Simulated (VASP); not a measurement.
# Li (C2/m) in VASP: single point with PBE

Aim: the single point of Li with PBE.

Program: VASP 6.6.1. These are calculated values, not measurements. Logs are shortened: lines on timing, memory, paths and dates and some standing lists are left out, and cuts for length are marked.

### 1 The cell of the first run

It takes space group C2/m (No. 12, monoclinic). The conventional cell has a = 5.281 Å, b = 3.052 Å, c = 5.070 Å, α = 90.00°, β = 90.66°, γ = 90.00°. Li (site symmetry m) has 12 Li at 2.96 to 3.16 Å within 3.9 Å.

### 2 Single point, PBE (strained and its atoms moved)

Input file INCAR:

```
PREC = Accurate
ENCUT = 520
EDIFF = 1E-6
ISMEAR = 0
SIGMA = 0.1
LREAL = F
LASPH = T
NELM = 100
ALGO = Fast
ISIF = 2
LWAVE = F
LCHARG = T
GGA = PE
LELF = T
LVHAR = T
NBANDS = 10
```

Input file KPOINTS:

```
regular mesh
0
Gamma
  14 14 8
```

Input file POSCAR:

```
Li
1.0
    3.0517064506      0.0000000000      0.0000000000
   -1.5258532253      2.6402149883     -0.0154108634
    0.0000000000     -0.0291319600      5.0698268500
Li
2
Direct
    0.3430873625      0.6861747251      0.2556824946
    0.6569126375      0.3138252749      0.7443175054
```

Potentials or basis: VASP PAW PBE potentials, release 64 (Li_sv).

The run is started by

```bash
> cat potpaw_PBE.64/Li_sv/POTCAR > POTCAR
> mpirun -np 1 vasp_std > vasp.out
```

OUTCAR:

```text
PREC = Accurate
   ENCUT = 520
   EDIFF = 1E-6
   ISMEAR = 0
   LREAL = F
   LASPH = T
   NELM = 100
   ISIF = 2
   GGA = PE

 ion  position               nearest neighbor table
   1  0.343  0.686  0.256-
   2  0.657  0.314  0.744-

  LATTYP: Found a base centered monoclinic cell.
 ALAT       =     5.2805199286
 B/A-ratio  =     0.5779177982
 C/A-ratio  =     0.9601157871
 COS(beta)  =    -0.0115827293

  Lattice vectors:

 A1 = (   1.5258532253,   2.6402149883,  -0.0154108634)
 A2 = (  -1.5258532253,   2.6402149883,  -0.0154108634)
 A3 = (   0.0000000000,  -0.0291319600,   5.0698268500)

Analysis of symmetry for initial positions (statically):
=====================================================================
 Subroutine PRICEL returns:
 Original cell was already a primitive cell.

 Routine SETGRP: Setting up the symmetry group for a
 base centered monoclinic supercell.

 Subroutine GETGRP returns: Found  4 space group operations
 (whereof  4 operations were pure point group operations)
 out of a pool of  4 trial point group operations.

The static configuration has the point symmetry C_2h.

Analysis of symmetry for dynamics (positions and initial velocities):
=====================================================================
 Subroutine PRICEL returns:
 Original cell was already a primitive cell.

 Routine SETGRP: Setting up the symmetry group for a
 base centered monoclinic supercell.

 Subroutine GETGRP returns: Found  4 space group operations
 (whereof  4 operations were pure point group operations)
 out of a pool of  4 trial point group operations.

The dynamic configuration has the point symmetry C_2h.

 Subroutine INISYM returns: Found  4 space group operations
 (whereof  4 operations are pure point group operations),
 and found     1 'primitive' translations

----------------------------------------------------------------------------------------

                                     Primitive cell

  volume of cell :      40.8470

  direct lattice vectors                    reciprocal lattice vectors
     3.051706451  0.000000000  0.000000000     0.327685515  0.189384869  0.001088233
    -1.525853225  2.640214988 -0.015410863     0.000000000  0.378769739  0.002176466
     0.000000000 -0.029131960  5.069826850     0.000000000  0.001151355  0.197252011

  length of vectors
     3.051706451  3.049459090  5.069910548     0.378478018  0.378775992  0.197255371

  position of ions in fractional coordinates (direct lattice)
     0.343087363  0.686174725  0.255682495
     0.656912637  0.313825275  0.744317505

  ion indices of the primitive-cell ions
   primitive index   ion index
                 1           1
                 2           2

----------------------------------------------------------------------------------------

 KPOINTS: regular mesh

Automatic generation of k-mesh.
 Grid dimensions read from file:
 generate k-points for:   14   14    8

 Generating k-lattice:

  Cartesian coordinates                     Fractional coordinates (reciprocal lattice)
     0.023406108  0.013527491  0.000077731     0.071428571 -0.000000000  0.000000000
     0.000000000  0.027054981  0.000155462     0.000000000  0.071428571  0.000000000
     0.000000000  0.000143919  0.024656501     0.000000000  0.000000000  0.125000000

  Length of vectors
     0.027034144  0.027055428  0.024656921

  Shift w.r.t. Gamma in fractional coordinates (k-lattice)
     0.000000000  0.000000000  0.000000000

 Subroutine IBZKPT returns following result:
 ===========================================

 Found    429 irreducible k-points:

 Following reciprocal coordinates:
            Coordinates               Weight
  0.000000  0.000000  0.000000      1.000000
  0.071429 -0.000000  0.000000      4.000000
  0.142857 -0.000000 -0.000000      4.000000
  0.214286 -0.000000  0.000000      4.000000
  0.285714 -0.000000 -0.000000      4.000000
  0.357143  0.000000 -0.000000      4.000000
[... 16 lines left out ...]
  0.071429  0.142857 -0.000000      4.000000
  0.142857  0.142857 -0.000000      4.000000
 [... further k-points ...]
   k-points           NKPTS =    429   k-points in BZ     NKDIM =    429   number of bands    NBANDS=     10
   number of dos      NEDOS =    301   number of ions     NIONS =      2
   total plane-waves  NPLWV =  23040
   dimension x,y,z NGX =    24 NGY =   24 NGZ =   40
   dimension x,y,z NGXF=    48 NGYF=   48 NGZF=   80
   ions per type =               2
   NGX,Y,Z   is equivalent  to a cutoff of  13.07, 13.08, 13.12 a.u.
   NGXF,Y,Z  is equivalent  to a cutoff of  26.15, 26.17, 26.23 a.u.
 SYSTEM =  unknown system
   PREC   = accura    normal or accurate (medium, high low for compatibility)
   ISTART =      0    job   : 0-new  1-cont  2-samecut
   ICHARG =      2    charge: 1-file 2-atom 10-const
   ISPIN  =      1    spin polarized calculation?
   LNONCOLLINEAR =      F non collinear calculations
   LSORBIT =      F    spin-orbit coupling
   LASPH  =      T    aspherical Exc in radial PAW
   ENCUT  =  520.0 eV  38.22 Ry    6.18 a.u.   5.67  5.67  9.43*2*pi/ulx,y,z
   NELM   =    100;   NELMIN=  2; NELMDL= -5     # of ELM steps
   EDIFF  = 0.1E-05   stopping-criterion for ELM
   LREAL  =      F    real-space projection
   EDIFFG = 0.1E-04   stopping-criterion for IOM
   NSW    =      0    number of steps for IOM
   IBRION =     -1    ionic relax: 0-MD 1-quasi-New 2-CG
   NFREE  =      0    steps in history (QN), initial steepest desc. (CG)
   ISIF   =      2    stress and relaxation
   ISYM   =      2    0-nonsym 1-usesym 2-fastsym
   POTIM  = 0.5000    time-step for ionic-motion
   TEBEG  =    0.0;   TEEND  =   0.0 temperature during run
   PSTRESS=    0.0 pullay stress
   NELECT =       6.0000    total number of electrons
   NUPDOWN=      -1.0000    fix difference up-down
   EMIN   =  10.00;   EMAX   =-10.00  energy-range for DOS
   EFERMI =   0.00;   METHOD = LEGACY
   ISMEAR =     0;   SIGMA  =   0.10  broadening in eV -4-tet -1-fermi 0-gaus
   EFERMI_NEDOS =   21; number of points for ismear=-14 and -15
   IALGO  =     68    algorithm
   IMIX   =      4    mixing-type and parameters
     AMIX     =   0.40;   BMIX     =  1.00
     AMIX_MAG =   1.60;   BMIX_MAG =  1.00
  volume/ion in A,a.u.               =      20.42       137.82
  Fermi-wavevector in a.u.,A,eV,Ry     =   0.863784  1.632315 10.151612  0.746122
  Thomas-Fermi vector in A             =   1.981784
   LORBIT       =      0    0 simple, 1 ext, 2 COOP (PROOUT), +10 PAW based schemes
   GGA     = PE    functional components
   LHFCALC =     F    Hartree Fock is set to
   AEXX    =    0.0000 exact exchange contribution
   IVDW    =     0    specifies the selected vdW correction
   LEPSILON=     F    determine dielectric tensor
   LRPA    =     F    only Hartree local field effects (RPA)
 non-spin polarized calculation
 RMM-DIIS sequential band-by-band and
 Gauss-broadening in eV      SIGMA  =   0.10
  energy-cutoff  :      520.00
  volume of cell :       40.85
 maximum number of plane-waves:      1114
   NGX = 11   NGY = 11   NGZ = 19

 number of electron       5.9999997 magnetization

 Free energy of the ion-electron system (eV)
  ---------------------------------------------------
  ext. energy  EPLUGINS =         0.00000000
  ---------------------------------------------------
  free energy    TOTEN  =        -3.81218053 eV

  energy without entropy =       -3.80720041  energy(sigma->0) =       -3.80969047

 E-fermi :   0.5682     XC(G=0):  -7.0253

 val. band max:        0.5680264909   @ k =  -0.4286   0.0714   0.5000
 cond. band min:       0.5720104061   @ k =   0.5000   0.0000   0.1250
 fundamental gap:      0.0039839152
 Fermi energy:         0.5681643741

 k-point     1 :       0.0000    0.0000    0.0000
  band No.  band energies     occupation
      1     -45.9402      2.00000
      2     -45.9235      2.00000
      3      -2.9467      2.00000
      4       0.4993      1.66964
      5       3.3601      0.00000
      6      13.1035      0.00000
      7      13.3130      0.00000
      8      14.3514      0.00000
      9      14.7011      0.00000
     10      14.7578      0.00000

 k-point     2 :       0.0714   -0.0000    0.0000
  band No.  band energies     occupation
      1     -45.9394      2.00000
      2     -45.9231      2.00000
      3      -2.8649      2.00000
      4       0.6071      0.58215
      5       3.3940      0.00000
      6      12.2958      0.00000
      7      12.5908      0.00000
      8      14.3919      0.00000
      9      14.6590      0.00000
     10      15.0273      0.00000

 k-point     3 :       0.1429   -0.0000   -0.0000
  band No.  band energies     occupation
      1     -45.9372      2.00000
      2     -45.9218      2.00000
      3      -2.6193      2.00000
      4       0.9300      0.00000
      5       3.4903      0.00000
      6      10.5190      0.00000
      7      11.6451      0.00000
      8      14.2019      0.00000
      9      14.3740      0.00000
     10      14.8374      0.00000

 k-point     4 :       0.2143   -0.0000    0.0000
  band No.  band energies     occupation
      1     -45.9339      2.00000
      2     -45.9202      2.00000
      3      -2.2101      2.00000
      4       1.4669      0.00000
      5       3.6160      0.00000
      6       8.7055      0.00000
      7      10.7872      0.00000
      8      12.9636      0.00000
      9      13.2094      0.00000
     10      14.1504      0.00000
[... 222 lines left out ...]
 k-point    22 :       0.0000    0.1429   -0.0000
  band No.  band energies     occupation
      1     -45.9370      2.00000
      2     -45.9220      2.00000
      3      -2.6187      2.00000
      4       0.9315      0.00000
      5       3.4807      0.00000
      6      10.5876      0.00000
      7      11.6471      0.00000
      8      14.2200      0.00000
      9      14.3319      0.00000
     10      14.8924      0.00000

 k-point    23 :       0.0714    0.1429   -0.0000
  band No.  band energies     occupation
      1     -45.9350      2.00000
      2     -45.9210      2.00000
      3      -2.3726      2.00000
      4       1.2547      0.00000
      5       3.5629      0.00000
      6       9.6042      0.00000
      7      10.5705      0.00000
      8      13.6359      0.00000
      9      13.9094      0.00000
     10      14.3610      0.00000

 k-point    24 :       0.1429    0.1429   -0.0000
  band No.  band energies     occupation
      1     -45.9319      2.00000
      2     -45.9196      2.00000
      3      -1.9617      2.00000
      4       1.7917      0.00000
      5       3.6891      0.00000
      6       8.2866      0.00000
      7       9.3581      0.00000
      8      12.6896      0.00000
      9      13.2032      0.00000
     10      13.4769      0.00000

 [... further k-points ...]

------------------------ aborting loop because EDIFF is reached ----------------------------------------

  FORCE on cell =-STRESS in cart. coord.  units (eV):
  Direction    XX          YY          ZZ          XY          YZ          ZX
  --------------------------------------------------------------------------------------
  -------------------------------------------------------------------------------------
  Total       -0.0547576      0.0255328     -0.1026541      0.0000000      0.0177391      0.0000000
  in kB       -2.1478023      1.0014924     -4.0264873      0.0000000      0.6957938      0.0000000
  external PRESSURE =      -1.7242657 kB  Pullay stress =       0.0000000 kB

 VOLUME and BASIS-vectors are now :
 -----------------------------------------------------------------------------
  energy-cutoff  :      520.00
  volume of cell :       40.85
      direct lattice vectors                 reciprocal lattice vectors
     3.051706451  0.000000000  0.000000000     0.327685515  0.189384869  0.001088233
    -1.525853225  2.640214988 -0.015410863     0.000000000  0.378769739  0.002176466
     0.000000000 -0.029131960  5.069826850     0.000000000  0.001151355  0.197252011

 POSITION                                       TOTAL-FORCE (eV/Angst)
 -----------------------------------------------------------------------------------
     -0.00000      1.80420      1.28569        -0.000000     -0.020945     -0.070988
      1.52585      0.80688      3.76872         0.000000      0.020945      0.070988
 -----------------------------------------------------------------------------------
    total drift:                                0.000000      0.000000      0.000000

  FREE ENERGIE OF THE ION-ELECTRON SYSTEM (eV)
  ---------------------------------------------------
  free  energy   TOTEN  =        -3.8121805294 eV

  energy  without entropy=       -3.8072004064  energy(sigma->0) =       -3.80969047
```

Wall time 2.2 min (1 thread of Intel Xeon Platinum 8375C at 2.90GHz (Ice Lake), shared host); peak memory 0.24 GiB.

What came out:

```yaml
Free_energy: -3.8122 eV
Largest_force: 0.074 eV/Å
Band_gap_on_the_k_mesh: zero (bands 3 and 4 overlap by 4.35 eV)
```

Forces on the atoms (eV/Å):
```
Li   0.000 -0.021 -0.071
Li   0.000  0.021  0.071
```

Caveat: the cell differs from its parent crystal (strained and its atoms moved); the cutoff is under 1.25 times the usual one of these potentials, so pressure, stress and relaxed cells hold a basis-set (Pulay) error.
